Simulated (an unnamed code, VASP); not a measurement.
## One calculation of Be2H3, two programs

The input INCAR:

```
PREC = Accurate
ENCUT = 1230
EDIFF = 1E-7
ISMEAR = 0
SIGMA = 0.1
LREAL = False
LASPH = True
NELM = 120
ALGO = Normal
ISIF = 3
LWAVE = False
LCHARG = False
GGA = PE
IBRION = 2
NSW = 90
EDIFFG = -0.04
GGA_COMPAT = False
NELMIN = 4
```

File KPOINTS:

```
regular mesh
0
Gamma
  6 6 6
```

POSCAR

```
Be2H3
1.0
    1.7841643100      1.0300877500      3.2598775800
   -1.7841643100      1.0300877500      3.2598775800
    0.0000000000     -2.0601754900      3.2598775800
Be H
2 3
Direct
    0.5725774400      0.5725774400      0.5725774400
    0.3880372600      0.3880372600      0.3880372600
    0.0247165200      0.3401989400      0.0247165200
    0.0247165200      0.0247165200      0.3401989400
    0.3401989400      0.0247165200      0.0247165200
```

Input for the unnamed code:

```yaml
crystal:
  lattice:
    - [1.78416431, 1.03008775, 3.25987758]
    - [-1.78416431, 1.03008775, 3.25987758]
    - [0.0, -2.06017549, 3.25987758]
  atoms:
    - { symbol: Be, position: [0.57257744, 0.57257744, 0.57257744] }
    - { symbol: Be, position: [0.38803726, 0.38803726, 0.38803726] }
    - { symbol: H, position: [0.02471652, 0.34019894, 0.02471652] }
    - { symbol: H, position: [0.02471652, 0.02471652, 0.34019894] }
    - { symbol: H, position: [0.34019894, 0.02471652, 0.02471652] }
basis:
  ecutwfc: 420
kpoints:
  mp_grid: { grid: [6, 6, 6] }
hamiltonian:
  xc: pbe
scf:
  occupations: { method: gaussian, width: 0.1 }
  lower_state_search: "off"
output:
  forces: true
  stress: true
  eigenvalues: true
relax:
  adjacent_minimum: "off"
  f_tol: 0.04
  max_steps: 70
  cell: { stress_tol: 0.4 }
```

Alike in both runs: task relaxation of cell and atoms; functional PBE; k mesh 6 × 6 × 6; occupations gaussian, width 0.1 eV; no spin polarisation.

|  | VASP | unnamed code |
| --- | --- | --- |
| version | VASP 6.6.1 | unnamed code |
| potentials or method | VASP PAW PBE potentials, release 64 (Be, H_h), cutoff 1230 eV | scalar-relativistic, plane waves, PAW |
| valence electrons in the cell | 7 | 7 |

```csv
,VASP,unnamed code,unnamed code less VASP
"gap on the k mesh at the Fermi level, each at its own relaxed structure (eV)",none,none,-
relaxed volume (Å³/atom),5.73,7.21,+1.483
relaxed length of the cell vector where the two differ most in proportion (Å),4.079,3.731,-0.3486
```

A gap of «none» marks a metal or a gap that the smearing closes. One of these differences is far larger than is usual between the two programs; its cause wasn't traced.

Noted on VASP's run: the volume moved by over 15 %.

Cost of the runs:

- unnamed code: 18 s of wall time on 1 thread of an Arm Neoverse V2, started by `dft run input.yaml --threads 1 --pin off --max-ram 2560MiB --backend cpu --events-out ev --progress --plain --runs-dir out`.

Each time is that of a single run on a host shared with other jobs, which can slow it. The unnamed code's time covers its whole relaxation, of 13 steps. The unnamed code was a development build. These times show the scale of the cost.
